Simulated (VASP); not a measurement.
Runs of VASP 6.6.1 on CoO. The structure is that of space group Fm-3m (No. 225), or close to it. The cells are those of the table. 

```tsv
task	cell	k mesh for the DOS	occupations for the DOS	gap on the mesh (eV)	pressure (GPa)
single point	a = 3.014 Å, angles 60.0°, 2 atoms	-	-	none	-20.0
single point	a = 2.861 Å, angles 60.0°, 2 atoms	-	-	none	(a)
single point	a = 2.920 Å, angles 60.0°, 2 atoms	-	-	none	(b)
single point	a = 2.910 Å, angles 60.0°, 2 atoms	-	-	none	-2.2
single point	a = 2.939 Å, angles 60.0°, 2 atoms	-	-	none	-7.9
single point	a = 2.881 Å, angles 60.0°, 2 atoms	-	-	none	4.9
```

Alike in all rows: level PBE; potentials or basis VASP PAW PBE potentials, release 64 (Co, O); no spin polarisation; k mesh 14 × 14 × 14; cutoff (eV) 520; smearing gaussian 0.05 eV.

Problem. Estimate the missing entries.

Solution. (a) 10.3; (b) -4.1.

Caveats: an odd number of electrons without spin polarisation forces a metal; a magnetic or distorted state may lie lower; the run has no spin polarisation; semilocal functionals often make such compounds metallic where correlation or magnetic order opens a gap, which also shifts bond lengths.

A gap of «none» marks levels without a gap at the run's occupations.

Time and hardware: 5 timed runs behind this (PBE single point; inputs of 2 atoms) took 13 to 16 s of wall time each (median 15 s), on one MPI rank of Intel Xeon Platinum 8488C (Sapphire Rapids). Launch command: `mpirun -np 1 vasp_std > vasp.out`. The hosts were shared with other jobs.
